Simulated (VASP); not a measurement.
Al14SiN16 (a cell with a defect), 31 atoms in the cell. The cell holds a defect, 31 atoms: a = 6.260 Å, b = 6.260 Å, c = 10.035 Å, α = 90.00°, β = 90.00°, γ = 120.00°. 

* Program: VASP 6.6.1
* Task: single point
* Functional: PBE
* Potentials or basis: VASP PAW PBE potentials, release 64 (Si, N, Al)
* Cutoff: 520 eV
* k mesh: 1 × 1 × 1, shifted
* Occupations: fermi-dirac, width 0.01 eV
* Spin: no spin polarisation
* Dipole correction: no
* Charge: -2
* Further INCAR settings: LREAL = Auto; ALGO = Normal; EDIFF = 1e-06; NBANDS = 84; NELECT = 128.0

Potentials or basis: VASP PAW PBE potentials, release 64 (Si, N, Al).

The run is started by

```bash
$ cat potpaw_PBE.64/Si/POTCAR potpaw_PBE.64/N/POTCAR potpaw_PBE.64/Al/POTCAR > POTCAR
$ mpirun -np 1 vasp_std > vasp.out
```

Hardware: 1 thread of Intel(R) Xeon(R) Platinum 8259CL CPU @ 2.50GHz (Skylake/Cascade Lake), with other jobs on the host.

Task: How long does it take, and how much memory?

Result: Run time: 6.6 min on 1 thread of Intel(R) Xeon(R) Platinum 8259CL CPU @ 2.50GHz (Skylake/Cascade Lake) (shared host), peak memory 0.47 GiB. Counts: scf iterations 17, k points 6.
